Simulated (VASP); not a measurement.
# SnTe (F-43m) in VASP: single point with LDA

Aim: the single point of SnTe with LDA.

Program: VASP 6.6.1. These are calculated values, not measurements. Logs are shortened: lines on timing, memory, paths and dates and some standing lists are left out, and cuts for length are marked.

## Step 1: The cell of the first run

Symmetry: F-43m, No. 216, cubic system. The conventional cell has a = 7.317 Å, b = 7.317 Å, c = 7.317 Å, α = 90.00°, β = 90.00°, γ = 90.00°. Sn (site symmetry -43m) has 4 Te at 3.17 Å within 4.2 Å. Te (site symmetry -43m) has 4 Sn at 3.17 Å within 4.2 Å.

## Step 2: Single point, LDA

The input, INCAR:

```
SYSTEM = SnTe
  PREC = Accurate
  ENCUT = 500
  EDIFF = 1E-6
  ISMEAR = 0
  SIGMA = 0.01
  LREAL = .FALSE.
  LASPH = .TRUE.
  NELM = 120
  ALGO = Normal
  ISIF = 2
  LWAVE = .FALSE.
  LCHARG = .TRUE.
  LELF = .TRUE.
  LVHAR = .TRUE.
  NBANDS = 17
  GGA_COMPAT = .FALSE.
```

The input, KPOINTS:

```
regular mesh
0
G
  6 6 6
  0 0 0
```

The input, POSCAR:

```
SnTe
1.0
    0.0000000000      3.6586665285      3.6586665285
    3.6586665285      0.0000000000      3.6586665285
    3.6586665285      3.6586665285      0.0000000000
Sn Te
1 1
Direct
    0.0000000000      0.0000000000      0.0000000000
    0.7500000000      0.7500000000      0.7500000000
```

Potentials or basis: VASP PAW LDA potentials, release 64 (Sn_d, Te).

The run is started by

```console
$ cat potpaw_LDA.64/Sn_d/POTCAR potpaw_LDA.64/Te/POTCAR > POTCAR
$ mpirun -np 1 vasp_std > vasp.out
```

OUTCAR:

```text
SYSTEM = SnTe
   PREC = Accurate
   ENCUT = 500
   EDIFF = 1E-6
   ISMEAR = 0
   LREAL = .FALSE.
   LASPH = .TRUE.
   NELM = 120
   ISIF = 2

 ion  position               nearest neighbor table
   1  0.000  0.000  0.000-   2 3.17   2 3.17   2 3.17   2 3.17
   2  0.750  0.750  0.750-   1 3.17   1 3.17   1 3.17   1 3.17

  LATTYP: Found a face centered cubic cell.
 ALAT       =     7.3173330570

  Lattice vectors:

 A1 = (   0.0000000000,   3.6586665285,   3.6586665285)
 A2 = (   3.6586665285,   0.0000000000,   3.6586665285)
 A3 = (   3.6586665285,   3.6586665285,   0.0000000000)

Analysis of symmetry for initial positions (statically):
=====================================================================
 Subroutine PRICEL returns:
 Original cell was already a primitive cell.

 Routine SETGRP: Setting up the symmetry group for a
 face centered cubic supercell.

 Subroutine GETGRP returns: Found 24 space group operations
 (whereof 24 operations were pure point group operations)
 out of a pool of 48 trial point group operations.

The static configuration has the point symmetry T_d .

Analysis of symmetry for dynamics (positions and initial velocities):
=====================================================================
 Subroutine PRICEL returns:
 Original cell was already a primitive cell.

 Routine SETGRP: Setting up the symmetry group for a
 face centered cubic supercell.

 Subroutine GETGRP returns: Found 24 space group operations
 (whereof 24 operations were pure point group operations)
 out of a pool of 48 trial point group operations.

The dynamic configuration has the point symmetry T_d .

 Subroutine INISYM returns: Found 24 space group operations
 (whereof 24 operations are pure point group operations),
 and found     1 'primitive' translations

----------------------------------------------------------------------------------------

                                     Primitive cell

  volume of cell :      97.9487

  direct lattice vectors                    reciprocal lattice vectors
     0.000000000  3.658666528  3.658666528    -0.136661813  0.136661813  0.136661813
     3.658666528  0.000000000  3.658666528     0.136661813 -0.136661813  0.136661813
     3.658666528  3.658666528  0.000000000     0.136661813  0.136661813 -0.136661813

  length of vectors
     5.174135825  5.174135825  5.174135825     0.236705203  0.236705203  0.236705203

  position of ions in fractional coordinates (direct lattice)
     0.000000000  0.000000000  0.000000000
     0.750000000  0.750000000  0.750000000

  ion indices of the primitive-cell ions
[... 66 lines left out ...]
   EDIFF  = 0.1E-05   stopping-criterion for ELM
   LREAL  =      F    real-space projection
   EDIFFG = 0.1E-04   stopping-criterion for IOM
   NSW    =      0    number of steps for IOM
   IBRION =     -1    ionic relax: 0-MD 1-quasi-New 2-CG
   NFREE  =      0    steps in history (QN), initial steepest desc. (CG)
   ISIF   =      2    stress and relaxation
   ISYM   =      2    0-nonsym 1-usesym 2-fastsym
   POTIM  = 0.5000    time-step for ionic-motion
   TEBEG  =    0.0;   TEEND  =   0.0 temperature during run
   PSTRESS=    0.0 pullay stress
   NELECT =      20.0000    total number of electrons
   NUPDOWN=      -1.0000    fix difference up-down
   EMIN   =  10.00;   EMAX   =-10.00  energy-range for DOS
   EFERMI =   0.00;   METHOD = LEGACY
   ISMEAR =     0;   SIGMA  =   0.01  broadening in eV -4-tet -1-fermi 0-gaus
   EFERMI_NEDOS =   21; number of points for ismear=-14 and -15
   IALGO  =     38    algorithm
   IMIX   =      4    mixing-type and parameters
     AMIX     =   0.40;   BMIX     =  1.00
     AMIX_MAG =   1.60;   BMIX_MAG =  1.00
  volume/ion in A,a.u.               =      48.97       330.50
  Fermi-wavevector in a.u.,A,eV,Ry     =   0.964018  1.821731 12.644323  0.929332
  Thomas-Fermi vector in A             =   2.093614
   LORBIT       =      0    0 simple, 1 ext, 2 COOP (PROOUT), +10 PAW based schemes
   GGA     = CA    functional components
   LHFCALC =     F    Hartree Fock is set to
   AEXX    =    0.0000 exact exchange contribution
   IVDW    =     0    specifies the selected vdW correction
   LEPSILON=     F    determine dielectric tensor
   LRPA    =     F    only Hartree local field effects (RPA)
 non-spin polarized calculation
 Gauss-broadening in eV      SIGMA  =   0.01
  energy-cutoff  :      500.00
  volume of cell :       97.95
 maximum number of plane-waves:      2511
 NGX is ok and might be reduce to    40

 number of electron      19.9999994 magnetization

 Free energy of the ion-electron system (eV)
  ---------------------------------------------------
  ext. energy  EPLUGINS =         0.00000000
  ---------------------------------------------------
  free energy    TOTEN  =        -7.93560235 eV

  energy without entropy =       -7.93560235  energy(sigma->0) =       -7.93560235

 E-fermi :   2.4945     XC(G=0):  -7.6555

 val. band max:        2.3905313228   @ k =  -0.3333   0.5000   0.1667
 cond. band min:       2.6683816343   @ k =   0.5000   0.5000   0.0000
 fundamental gap:      0.2778503116
 Fermi energy:         2.4944566033

 k-point     1 :       0.0000    0.0000    0.0000
  band No.  band energies     occupation
      1     -19.1148      2.00000
      2     -19.1148      2.00000
      3     -19.1148      2.00000
      4     -19.1066      2.00000
      5     -19.1066      2.00000
      6      -8.7726      2.00000
[... 297 lines left out ...]
      4     -19.1070      2.00000
      5     -19.1061      2.00000
      6      -8.0833      2.00000
[... 9 lines left out ...]
     16      10.3683      0.00000
     17      10.3834      0.00000

------------------------ aborting loop because EDIFF is reached ----------------------------------------

  FORCE on cell =-STRESS in cart. coord.  units (eV):
  Direction    XX          YY          ZZ          XY          YZ          ZX
  --------------------------------------------------------------------------------------
  -------------------------------------------------------------------------------------
  Total       -1.7613996     -1.7613996     -1.7613996      0.0000000      0.0000000      0.0000000
  in kB      -28.8117731    -28.8117731    -28.8117731      0.0000000      0.0000000      0.0000000
  external PRESSURE =     -28.8117731 kB  Pullay stress =       0.0000000 kB

 VOLUME and BASIS-vectors are now :
 -----------------------------------------------------------------------------
  energy-cutoff  :      500.00
  volume of cell :       97.95
      direct lattice vectors                 reciprocal lattice vectors
     0.000000000  3.658666528  3.658666528    -0.136661813  0.136661813  0.136661813
     3.658666528  0.000000000  3.658666528     0.136661813 -0.136661813  0.136661813
     3.658666528  3.658666528  0.000000000     0.136661813  0.136661813 -0.136661813

 POSITION                                       TOTAL-FORCE (eV/Angst)
 -----------------------------------------------------------------------------------
      0.00000      0.00000      0.00000         0.000000     -0.000000     -0.000000
      5.48800      5.48800      5.48800        -0.000000      0.000000      0.000000
 -----------------------------------------------------------------------------------
    total drift:                                0.000000      0.000000      0.000000

  FREE ENERGIE OF THE ION-ELECTRON SYSTEM (eV)
  ---------------------------------------------------
  free  energy   TOTEN  =        -7.9356023531 eV

  energy  without entropy=       -7.9356023531  energy(sigma->0) =       -7.93560235
```

Wall time 22 s (1 thread of Intel Xeon 8481C, shared host); peak memory 0.2 GiB.

Results:

* Free energy: -7.9356 eV
* Pressure: -2.9 GPa
* Band gap on the k mesh: 0.28 eV (least direct gap 0.76 eV)

Caveat: semilocal functionals underestimate gaps, and a narrow one can read as zero; spin-orbit coupling is left out, which moves the levels of the heavy elements. A k mesh can miss the band edges.
